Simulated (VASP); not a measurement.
# H2Mg in VASP: single point with PBEsol

Aim: the single point of H2Mg with PBEsol.

Everything below comes from runs of VASP 6.6.1. Logs are shortened: lines on timing, memory, paths and dates and some standing lists are left out, and cuts for length are marked.

## (1) The cell of the first run

The cell holds a molecule in a box, 3 atoms: a = 12.000 Å, b = 12.300 Å, c = 12.600 Å, α = 90.00°, β = 90.00°, γ = 90.00°.

## (2) Single point, PBEsol

INCAR reads:

```
SYSTEM = MgH2
PREC = Accurate ; ENCUT = 520
EDIFF = 1E-6 ; ISMEAR = 0
SIGMA = 0.01 ; LREAL = .False.
LASPH = .True. ; NELM = 120
ALGO = Normal ; ISIF = 2
LWAVE = .False. ; LCHARG = .False.
GGA = PS ; NBANDS = 9
GGA_COMPAT = .False. ; NELMDL = -8
```

KPOINTS reads:

```
regular mesh
0
Gamma
  1 1 1
  0 0 0
```

POSCAR reads:

```
MgH2
1.0
   12.0000000000      0.0000000000      0.0000000000
    0.0000000000     12.3000000000      0.0000000000
    0.0000000000      0.0000000000     12.6000000000
H Mg
2 1
Direct
    0.5000000000      0.4878048780      0.3400774255
    0.5000000000      0.4878048780      0.6123035269
    0.5000000000      0.4878048780      0.4761904762
```

Potentials or basis: VASP PAW PBE potentials, release 64 (H, Mg).

Run with:

```sh
cat potpaw_PBE.64/H/POTCAR potpaw_PBE.64/Mg/POTCAR > POTCAR
mpirun -np 1 vasp_gam > vasp.out
```

OUTCAR:

```text
SYSTEM = MgH2
   PREC = Accurate
   ENCUT = 520
   EDIFF = 1E-6
   ISMEAR = 0
   LREAL = .False.
   LASPH = .True.
   NELM = 120
   ISIF = 2
   GGA = PS
   NELMDL = -8

 ion  position               nearest neighbor table
   1  0.500  0.488  0.340-   3 1.72
   2  0.500  0.488  0.612-   3 1.72
   3  0.500  0.488  0.476-   2 1.72   1 1.72

  LATTYP: Found a simple orthorhombic cell.
 ALAT       =    12.0000000000
 B/A-ratio  =     1.0250000000
 C/A-ratio  =     1.0500000000

  Lattice vectors:

 A1 = (  12.0000000000,   0.0000000000,   0.0000000000)
 A2 = (   0.0000000000,  12.3000000000,   0.0000000000)
 A3 = (   0.0000000000,   0.0000000000,  12.6000000000)

Analysis of symmetry for initial positions (statically):
=====================================================================
 Subroutine PRICEL returns:
 Original cell was already a primitive cell.

 Routine SETGRP: Setting up the symmetry group for a
 simple orthorhombic supercell.

 Subroutine GETGRP returns: Found  8 space group operations
 (whereof  2 operations were pure point group operations)
 out of a pool of  8 trial point group operations.

The static configuration has the point symmetry C_1h.
 The point group associated with its full space group is D_2h.

Analysis of symmetry for dynamics (positions and initial velocities):
=====================================================================
 Subroutine PRICEL returns:
 Original cell was already a primitive cell.

 Routine SETGRP: Setting up the symmetry group for a
 simple orthorhombic supercell.

 Subroutine GETGRP returns: Found  8 space group operations
 (whereof  2 operations were pure point group operations)
 out of a pool of  8 trial point group operations.

The dynamic configuration has the point symmetry C_1h.
 The point group associated with its full space group is D_2h.

 Subroutine INISYM returns: Found  8 space group operations
 (whereof  2 operations are pure point group operations),
 and found     1 'primitive' translations

----------------------------------------------------------------------------------------

                                     Primitive cell

  volume of cell :    1859.7600

  direct lattice vectors                    reciprocal lattice vectors
    12.000000000  0.000000000  0.000000000     0.083333333  0.000000000  0.000000000
     0.000000000 12.300000000  0.000000000     0.000000000  0.081300813  0.000000000
     0.000000000  0.000000000 12.600000000     0.000000000  0.000000000  0.079365079

  length of vectors
    12.000000000 12.300000000 12.600000000     0.083333333  0.081300813  0.079365079

  position of ions in fractional coordinates (direct lattice)
     0.500000000  0.487804878  0.340077425
     0.500000000  0.487804878  0.612303527
     0.500000000  0.487804878  0.476190476

  ion indices of the primitive-cell ions
   primitive index   ion index
                 1           1
                 2           2
                 3           3

----------------------------------------------------------------------------------------

 KPOINTS: regular mesh

Automatic generation of k-mesh.
 Grid dimensions read from file:
 generate k-points for:    1    1    1

 Generating k-lattice:

  Cartesian coordinates                     Fractional coordinates (reciprocal lattice)
     0.083333333  0.000000000  0.000000000     1.000000000  0.000000000  0.000000000
     0.000000000  0.081300813  0.000000000     0.000000000  1.000000000  0.000000000
     0.000000000  0.000000000  0.079365079     0.000000000  0.000000000  1.000000000

  Length of vectors
     0.083333333  0.081300813  0.079365079

  Shift w.r.t. Gamma in fractional coordinates (k-lattice)
     0.000000000  0.000000000  0.000000000

 Subroutine IBZKPT returns following result:
 ===========================================

 Found      1 irreducible k-points:

 Following reciprocal coordinates:
            Coordinates               Weight
  0.000000  0.000000  0.000000      1.000000
   k-points           NKPTS =      1   k-points in BZ     NKDIM =      1   number of bands    NBANDS=      9
   number of dos      NEDOS =    301   number of ions     NIONS =      3
   total plane-waves  NPLWV = 829440
   dimension x,y,z NGX =    90 NGY =   96 NGZ =   96
   dimension x,y,z NGXF=   180 NGYF=  192 NGZF=  192
   ions per type =               2   1
   NGX,Y,Z   is equivalent  to a cutoff of  12.47, 12.98, 12.67 a.u.
   NGXF,Y,Z  is equivalent  to a cutoff of  24.94, 25.95, 25.33 a.u.
 SYSTEM =  MgH2
   PREC   = accura    normal or accurate (medium, high low for compatibility)
   ISTART =      0    job   : 0-new  1-cont  2-samecut
   ICHARG =      2    charge: 1-file 2-atom 10-const
   ISPIN  =      1    spin polarized calculation?
   LNONCOLLINEAR =      F non collinear calculations
   LSORBIT =      F    spin-orbit coupling
   LASPH  =      T    aspherical Exc in radial PAW
   ENCUT  =  520.0 eV  38.22 Ry    6.18 a.u.  22.31 22.87 23.43*2*pi/ulx,y,z
   NELM   =    120;   NELMIN=  2; NELMDL= -8     # of ELM steps
   EDIFF  = 0.1E-05   stopping-criterion for ELM
   LREAL  =      F    real-space projection
   EDIFFG = 0.1E-04   stopping-criterion for IOM
   NSW    =      0    number of steps for IOM
   IBRION =     -1    ionic relax: 0-MD 1-quasi-New 2-CG
   NFREE  =      0    steps in history (QN), initial steepest desc. (CG)
   ISIF   =      2    stress and relaxation
   ISYM   =      2    0-nonsym 1-usesym 2-fastsym
   POTIM  = 0.5000    time-step for ionic-motion
   TEBEG  =    0.0;   TEEND  =   0.0 temperature during run
   PSTRESS=    0.0 pullay stress
   NELECT =       4.0000    total number of electrons
   NUPDOWN=      -1.0000    fix difference up-down
   EMIN   =  10.00;   EMAX   =-10.00  energy-range for DOS
   EFERMI =   0.00;   METHOD = LEGACY
   ISMEAR =     0;   SIGMA  =   0.01  broadening in eV -4-tet -1-fermi 0-gaus
   EFERMI_NEDOS =   21; number of points for ismear=-14 and -15
   IALGO  =     38    algorithm
   IMIX   =      4    mixing-type and parameters
     AMIX     =   0.40;   BMIX     =  1.00
     AMIX_MAG =   1.60;   BMIX_MAG =  1.00
  volume/ion in A,a.u.               =     619.92      4183.43
  Fermi-wavevector in a.u.,A,eV,Ry     =   0.211321  0.399339  0.607589  0.044657
  Thomas-Fermi vector in A             =   0.980224
   LORBIT       =      0    0 simple, 1 ext, 2 COOP (PROOUT), +10 PAW based schemes
   GGA     = PS    functional components
   LHFCALC =     F    Hartree Fock is set to
   AEXX    =    0.0000 exact exchange contribution
   IVDW    =     0    specifies the selected vdW correction
   LEPSILON=     F    determine dielectric tensor
   LRPA    =     F    only Hartree local field effects (RPA)
 non-spin polarized calculation
 Gauss-broadening in eV      SIGMA  =   0.01
  energy-cutoff  :      520.00
  volume of cell :     1859.76
 maximum number of plane-waves:     25042
 NGX is ok and might be reduce to    90

 number of electron       3.9999999 magnetization

 Free energy of the ion-electron system (eV)
  ---------------------------------------------------
  ext. energy  EPLUGINS =         0.00000000
  ---------------------------------------------------
  free energy    TOTEN  =        -6.36200201 eV

  energy without entropy =       -6.36200201  energy(sigma->0) =       -6.36200201

 E-fermi :  -5.8022     XC(G=0):  -0.5282

 val. band max:       -5.8510258789   @ k =   0.0000   0.0000   0.0000
 cond. band min:      -1.1028216558   @ k =   0.0000   0.0000   0.0000
 fundamental gap:      4.7482042231
 Fermi energy:        -5.8021943663

 k-point     1 :       0.0000    0.0000    0.0000
  band No.  band energies     occupation
      1      -7.1259      2.00000
      2      -5.8510      2.00000
      3      -1.1028      0.00000
      4      -1.1002      0.00000
      5      -0.7074      0.00000
      6      -0.0704      0.00000
      7       0.7651      0.00000
      8       0.7706      0.00000
      9       0.9658      0.00000

------------------------ aborting loop because EDIFF is reached ----------------------------------------

  FORCE on cell =-STRESS in cart. coord.  units (eV):
  Direction    XX          YY          ZZ          XY          YZ          ZX
  --------------------------------------------------------------------------------------
  -------------------------------------------------------------------------------------
  Total       -0.0169983     -0.0174355      0.0326099      0.0000000      0.0000000      0.0000000
  in kB       -0.0146440     -0.0150206      0.0280933      0.0000000      0.0000000      0.0000000
  external PRESSURE =      -0.0005238 kB  Pullay stress =       0.0000000 kB

 VOLUME and BASIS-vectors are now :
 -----------------------------------------------------------------------------
  energy-cutoff  :      520.00
  volume of cell :     1859.76
      direct lattice vectors                 reciprocal lattice vectors
    12.000000000  0.000000000  0.000000000     0.083333333  0.000000000  0.000000000
     0.000000000 12.300000000  0.000000000     0.000000000  0.081300813  0.000000000
     0.000000000  0.000000000 12.600000000     0.000000000  0.000000000  0.079365079

 POSITION                                       TOTAL-FORCE (eV/Angst)
 -----------------------------------------------------------------------------------
      6.00000      6.00000      4.28498         0.000000      0.000000     -0.013289
      6.00000      6.00000      7.71502         0.000000      0.000000      0.013289
      6.00000      6.00000      6.00000        -0.000000     -0.000000      0.000000
 -----------------------------------------------------------------------------------
    total drift:                                0.000000     -0.000001     -0.000000

  FREE ENERGIE OF THE ION-ELECTRON SYSTEM (eV)
  ---------------------------------------------------
  free  energy   TOTEN  =        -6.3620020147 eV

  energy  without entropy=       -6.3620020147  energy(sigma->0) =       -6.36200201
```

Run time: 2.7 min. Hardware: 1 thread of Intel Xeon 8481C, shared host; peak memory 1.2 GiB.

Results:

```yaml
Free_energy: -6.3620 eV
Largest_force: 0.013 eV/Å
Gap_between_the_frontier_levels: 4.75 eV
```

Forces in eV/Å, atoms in the order of the input:
```
H    0.000  0.000 -0.013
H    0.000  0.000  0.013
Mg   0.000  0.000  0.000
```

Levels at points of the mesh, in eV from the valence-band top:
| k point | band 1 | band 2 | band 3 | band 4 | band 5 | band 6 | band 7 |
| --- | --- | --- | --- | --- | --- | --- | --- |
| (0.00, 0.00, 0.00) | -1.27 | 0.00 | 4.75 | 4.75 | 5.14 | 5.78 | 6.62 |

Caveat: the PAW data sets were made with another functional, which shifts forces and pressure a little.
